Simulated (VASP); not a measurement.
# ScGa2N3 (R3m) in VASP: relaxation of cell and atoms with PBE

Aim: the relaxation of cell and atoms of ScGa2N3 with PBE.

Program: VASP 6.6.1. These are calculated values, not measurements. Logs are shortened: lines on timing, memory, paths and dates and some standing lists are left out, and cuts for length are marked.

## 1. The cell of the first run

Symmetry: R3m, No. 160, trigonal system. Conventional cell: a = 4.904 Å, b = 4.904 Å, c = 12.246 Å, α = 90.00°, β = 90.00°, γ = 120.00°. Sc (site symmetry 3m) has 3 N at 2.36 Å and 6 Ga at 2.83 to 2.87 Å within 3.1 Å. Ga (site symmetry 3m) has 9 N at 2.71 to 2.99 Å and 3 Sc at 2.83 Å and 3 Ga at 2.88 Å within 3.6 Å. Ga (site symmetry 3m) has 6 N at 2.39 to 2.60 Å and 3 Sc at 2.87 Å and 3 Ga at 2.88 Å within 3.2 Å. Within 3.0 Å of N (site symmetry m) lie 4 N at 2.24 to 2.67 Å and 1 Sc at 2.36 Å and 5 Ga at 2.39 to 2.99 Å.

The cell was generated, and may not be a known phase.

## 2. Relaxation of cell and atoms, PBE

File INCAR:

```
SYSTEM = ScGa2N3
ALGO = Normal ; EDIFF = 1E-7
EDIFFG = -0.08 ; ENCUT = 600
GGA = PE ; GGA_COMPAT = .FALSE.
IBRION = 2 ; ISIF = 3
ISMEAR = 0 ; LASPH = .TRUE.
LCHARG = .FALSE. ; LREAL = .FALSE.
LWAVE = .FALSE. ; NELM = 120
NELMIN = 4 ; NSW = 36
PREC = Accurate ; SIGMA = 0.15
```

File KPOINTS:

```
k-points
0
G
  3 3 3
  0 0 0
```

File POSCAR:

```
ScGa2N3
1.0
    2.4521952600      1.4157756000      4.0821040000
   -2.4521952600      1.4157756000      4.0821040000
    0.0000000000     -2.8315511900      4.0821040000
Sc Ga N
1 2 3
Direct
    0.7409386300      0.7409386300      0.7409386300
    0.4151775000      0.4151775000      0.4151775000
    0.0367921500      0.0367921500      0.0367921500
    0.0687063900      0.5248619200      0.0687063900
    0.0687063900      0.0687063900      0.5248619200
    0.5248619200      0.0687063900      0.0687063900
```

Potentials or basis: VASP PAW PBE potentials, release 64 (Sc_sv, Ga_d, N).

On the command line:

```bash
$ cat potpaw_PBE.64/Sc_sv/POTCAR potpaw_PBE.64/Ga_d/POTCAR potpaw_PBE.64/N/POTCAR > POTCAR
$ mpirun -np 1 vasp_std > vasp.out
```

OUTCAR:

```text
SYSTEM = ScGa2N3
   EDIFF = 1E-7
   EDIFFG = -0.08
   ENCUT = 600
   GGA = PE
   IBRION = 2
   ISIF = 3
   ISMEAR = 0
   LASPH = .TRUE.
   LREAL = .FALSE.
   NELM = 120
   NELMIN = 4
   NSW = 36
   PREC = Accurate

 ion  position               nearest neighbor table
   1  0.741  0.741  0.741-   4 2.36   6 2.36   5 2.36   2 2.83   2 2.83   2 2.83   3 2.87   3 2.87
                             3 2.87
   2  0.415  0.415  0.415-   1 2.83   1 2.83   1 2.83   3 2.88   3 2.88   3 2.88
   3  0.037  0.037  0.037-   1 2.87   1 2.87   1 2.87   2 2.88   2 2.88   2 2.88
   4  0.069  0.525  0.069-   1 2.36
   5  0.069  0.069  0.525-   1 2.36
   6  0.525  0.069  0.069-   1 2.36

  LATTYP: Found a trigonal (rhomboedric) cell.
 ALAT       =     4.9680232698
 COS(alpha) =     0.5127264345

  Lattice vectors:

 A1 = (   2.4521952600,   1.4157756000,   4.0821040000)
 A2 = (  -2.4521952600,   1.4157756000,   4.0821040000)
 A3 = (   0.0000000000,  -2.8315511900,   4.0821040000)

Analysis of symmetry for initial positions (statically):
=====================================================================
 Subroutine PRICEL returns:
 Original cell was already a primitive cell.

 Routine SETGRP: Setting up the symmetry group for a
 trigonal (rhombohedral) supercell.

 Subroutine GETGRP returns: Found  6 space group operations
 (whereof  6 operations were pure point group operations)
 out of a pool of 12 trial point group operations.

The static configuration has the point symmetry C_3v.

Analysis of symmetry for dynamics (positions and initial velocities):
=====================================================================
 Subroutine PRICEL returns:
 Original cell was already a primitive cell.

 Routine SETGRP: Setting up the symmetry group for a
 trigonal (rhombohedral) supercell.

 Subroutine GETGRP returns: Found  6 space group operations
 (whereof  6 operations were pure point group operations)
 out of a pool of 12 trial point group operations.

The dynamic configuration has the point symmetry C_3v.

 Subroutine INISYM returns: Found  6 space group operations
 (whereof  6 operations are pure point group operations),
 and found     1 'primitive' translations

----------------------------------------------------------------------------------------

                                     Primitive cell

  volume of cell :      85.0325

  direct lattice vectors                    reciprocal lattice vectors
     2.452195260  1.415775600  4.082104000     0.203898934  0.117721104  0.081657237
    -2.452195260  1.415775600  4.082104000    -0.203898934  0.117721104  0.081657237
     0.000000000 -2.831551190  4.082104000     0.000000000 -0.235442209  0.081657237

  length of vectors
     4.968023270  4.968023270  4.968023270     0.249200598  0.249200598  0.249200598

  position of ions in fractional coordinates (direct lattice)
     0.740938630  0.740938630  0.740938630
     0.415177500  0.415177500  0.415177500
     0.036792150  0.036792150  0.036792150
     0.068706390  0.524861920  0.068706390
     0.068706390  0.068706390  0.524861920
     0.524861920  0.068706390  0.068706390

  ion indices of the primitive-cell ions
   primitive index   ion index
                 1           1
                 2           2
                 3           3
                 4           4
                 5           5
                 6           6

----------------------------------------------------------------------------------------

 KPOINTS: k-points

Automatic generation of k-mesh.
 Grid dimensions read from file:
 generate k-points for:    3    3    3

 Generating k-lattice:

  Cartesian coordinates                     Fractional coordinates (reciprocal lattice)
     0.067966311  0.039240368  0.027219079     0.333333333  0.000000000  0.000000000
    -0.067966311  0.039240368  0.027219079     0.000000000  0.333333333  0.000000000
     0.000000000 -0.078480736  0.027219079     0.000000000  0.000000000  0.333333333

  Length of vectors
     0.083066866  0.083066866  0.083066866

  Shift w.r.t. Gamma in fractional coordinates (k-lattice)
     0.000000000  0.000000000  0.000000000

 Subroutine IBZKPT returns following result:
 ===========================================

 Found      6 irreducible k-points:

 Following reciprocal coordinates:
            Coordinates               Weight
  0.000000  0.000000  0.000000      1.000000
  0.333333  0.000000  0.000000      6.000000
  0.333333  0.333333  0.000000      6.000000
 -0.333333  0.333333  0.000000      6.000000
  0.333333  0.333333  0.333333      2.000000
 -0.333333  0.333333  0.333333      6.000000
   k-points           NKPTS =      6   k-points in BZ     NKDIM =      6   number of bands    NBANDS=     31
   number of dos      NEDOS =    301   number of ions     NIONS =      6
   total plane-waves  NPLWV =  64000
   dimension x,y,z NGX =    40 NGY =   40 NGZ =   40
   dimension x,y,z NGXF=    80 NGYF=   80 NGZF=   80
   ions per type =               1   2   3
   NGX,Y,Z   is equivalent  to a cutoff of  13.39, 13.39, 13.39 a.u.
   NGXF,Y,Z  is equivalent  to a cutoff of  26.77, 26.77, 26.77 a.u.
 SYSTEM =  ScGa2N3
   PREC   = accura    normal or accurate (medium, high low for compatibility)
   ISTART =      0    job   : 0-new  1-cont  2-samecut
   ICHARG =      2    charge: 1-file 2-atom 10-const
   ISPIN  =      1    spin polarized calculation?
   LNONCOLLINEAR =      F non collinear calculations
   LSORBIT =      F    spin-orbit coupling
   LASPH  =      T    aspherical Exc in radial PAW
   ENCUT  =  600.0 eV  44.10 Ry    6.64 a.u.   9.92  9.92  9.92*2*pi/ulx,y,z
   NELM   =    120;   NELMIN=  4; NELMDL= -5     # of ELM steps
   EDIFF  = 0.1E-06   stopping-criterion for ELM
   LREAL  =      F    real-space projection
   EDIFFG = -.8E-01   stopping-criterion for IOM
   NSW    =     36    number of steps for IOM
   IBRION =      2    ionic relax: 0-MD 1-quasi-New 2-CG
   NFREE  =      1    steps in history (QN), initial steepest desc. (CG)
   ISIF   =      3    stress and relaxation
   ISYM   =      2    0-nonsym 1-usesym 2-fastsym
   POTIM  = 0.5000    time-step for ionic-motion
   TEBEG  =    0.0;   TEEND  =   0.0 temperature during run
   PSTRESS=    0.0 pullay stress
   NELECT =      52.0000    total number of electrons
   NUPDOWN=      -1.0000    fix difference up-down
   EMIN   =  10.00;   EMAX   =-10.00  energy-range for DOS
   EFERMI =   0.00;   METHOD = LEGACY
   ISMEAR =     0;   SIGMA  =   0.15  broadening in eV -4-tet -1-fermi 0-gaus
   EFERMI_NEDOS =   21; number of points for ismear=-14 and -15
   IALGO  =     38    algorithm
   IMIX   =      4    mixing-type and parameters
     AMIX     =   0.40;   BMIX     =  1.00
     AMIX_MAG =   1.60;   BMIX_MAG =  1.00
  volume/ion in A,a.u.               =      14.17        95.64
  Fermi-wavevector in a.u.,A,eV,Ry     =   1.389572  2.625910 26.271626  1.930910
  Thomas-Fermi vector in A             =   2.513590
   LORBIT       =      0    0 simple, 1 ext, 2 COOP (PROOUT), +10 PAW based schemes
   GGA     = PE    functional components
   LHFCALC =     F    Hartree Fock is set to
   AEXX    =    0.0000 exact exchange contribution
   IVDW    =     0    specifies the selected vdW correction
   LEPSILON=     F    determine dielectric tensor
   LRPA    =     F    only Hartree local field effects (RPA)
 conjugate gradient relaxation of ions
 non-spin polarized calculation
 Gauss-broadening in eV      SIGMA  =   0.15
  energy-cutoff  :      600.00
  volume of cell :       85.03
 maximum number of plane-waves:      2854
   NGX = 19   NGY = 19   NGZ = 19

--------------------------------------- Ionic step        1  -------------------------------------------

 number of electron      51.9999998 magnetization

 Free energy of the ion-electron system (eV)
  ---------------------------------------------------
  ext. energy  EPLUGINS =         0.00000000
  ---------------------------------------------------
  free energy    TOTEN  =       -29.47138309 eV

  energy without entropy =      -29.37875493  energy(sigma->0) =      -29.42506901

------------------------ aborting loop because EDIFF is reached ----------------------------------------

  FORCE on cell =-STRESS in cart. coord.  units (eV):
  Direction    XX          YY          ZZ          XY          YZ          ZX
  --------------------------------------------------------------------------------------
  -------------------------------------------------------------------------------------
  Total       -0.5210509     -0.5210509    -14.7352392      0.0000000     -0.0000000      0.0000000
  in kB       -9.8176147     -9.8176147   -277.6406071      0.0000000     -0.0000002      0.0000000
  external PRESSURE =     -99.0919455 kB  Pullay stress =       0.0000000 kB
[... 101 lines left out ...]
  FREE ENERGIE OF THE ION-ELECTRON SYSTEM (eV)
  ---------------------------------------------------
  free  energy   TOTEN  =       -25.9004990701 eV

  energy  without entropy=      -25.8749149147  energy(sigma->0) =      -25.88770699

[... ionic steps 4 to 20 ...]

--------------------------------------- Ionic step       21  -------------------------------------------

 number of electron      52.0000006 magnetization

------------------------ aborting loop because EDIFF is reached ----------------------------------------

  FORCE on cell =-STRESS in cart. coord.  units (eV):
  Direction    XX          YY          ZZ          XY          YZ          ZX
  --------------------------------------------------------------------------------------
  -------------------------------------------------------------------------------------
  Total       -0.2307881     -0.2307881      0.1288682     -0.0000000      0.0000000     -0.0000000
  in kB       -4.9381816     -4.9381816      2.7573986     -0.0000000      0.0000000     -0.0000000
  external PRESSURE =      -2.3729882 kB  Pullay stress =       0.0000000 kB
[... 65 lines left out ...]
  energy  without entropy=      -36.4731125567  energy(sigma->0) =      -36.50568426

--------------------------------------- Ionic step       23  -------------------------------------------

 number of electron      52.0000008 magnetization

 Free energy of the ion-electron system (eV)
  ---------------------------------------------------
  ext. energy  EPLUGINS =         0.00000000
  ---------------------------------------------------
  free energy    TOTEN  =       -36.53986749 eV

  energy without entropy =      -36.47591225  energy(sigma->0) =      -36.50788987

 E-fermi :   5.2767     XC(G=0): -11.3610

 val. band max:        5.1487847092   @ k =   0.3333   0.3333   0.0000
 cond. band min:       5.3063682755   @ k =   0.3333   0.3333   0.0000
 fundamental gap:      0.1575835662
 Fermi energy:         5.2766572907

 k-point     1 :       0.0000    0.0000    0.0000
  band No.  band energies     occupation
      1     -43.8485      2.00000
      2     -22.6144      2.00000
      3     -22.5135      2.00000
      4     -22.5135      2.00000
      5     -10.6107      2.00000
      6     -10.0528      2.00000
[... 226 lines left out ...]
  FREE ENERGIE OF THE ION-ELECTRON SYSTEM (eV)
  ---------------------------------------------------
  free  energy   TOTEN  =       -36.5398674858 eV

  energy  without entropy=      -36.4759122463  energy(sigma->0) =      -36.50788987

 reached required accuracy - stopping structural energy minimisation
```

Wall time 6.6 min (1 thread of Intel Xeon 8481C, shared host); peak memory 0.27 GiB.

What came out:

| Property | Result |
| --- | --- |
| Free energy | -36.5399 eV |
| Relaxed volume | 12.47 Å³/atom |
| Relaxed cell | a = 4.244 Å, b = 4.244 Å, c = 4.244 Å, α = 82.91°, β = 82.91°, γ = 82.91° |
| Space group after relaxing (to 0.1 Å) | R3m (No. 160) |
| Pressure after relaxing | 0.2 GPa |
| Largest force after relaxing | 0.072 eV/Å |
| Band gap on the k mesh | zero (bands 26 and 27 overlap by 0.21 eV) |

Forces in eV/Å, atoms in the order of the input:
```
Sc   0.000  0.000  0.072
Ga   0.000  0.000  0.007
Ga   0.000  0.000  0.009
N   -0.017  0.010 -0.029
N    0.000 -0.019 -0.029
N    0.017  0.010 -0.029
```

Final structure:
```
Sc Ga N
1.0
     2.80945    1.62204    2.73566
    -2.80945    1.62204    2.73566
     0.00000   -3.24408    2.73566
Sc Ga N
1 2 3
Direct
  0.73989 0.73989 0.73989
  0.36767 0.36767 0.36767
  0.05901 0.05901 0.05901
  0.06466 0.55929 0.06466
  0.06466 0.06466 0.55929
  0.55929 0.06466 0.06466
```

Levels at points of the mesh, in eV from the Fermi level:
```csv
k point,band 24,band 25,band 26,band 27,band 28,band 29
"(0.00, 0.00, 0.00)",-1.01,-0.68,-0.68,-0.14,0.68,2.75
```

Caveat: the k points lie up to 0.50 Å⁻¹ apart in the final cell; semilocal functionals underestimate gaps, and a narrow one can read as zero; the relaxation stopped at a loose force limit of 0.08 eV/Å, so its end isn't a converged minimum.

The gap in the log of VASP goes by the Fermi energy; the results here count the filled bands.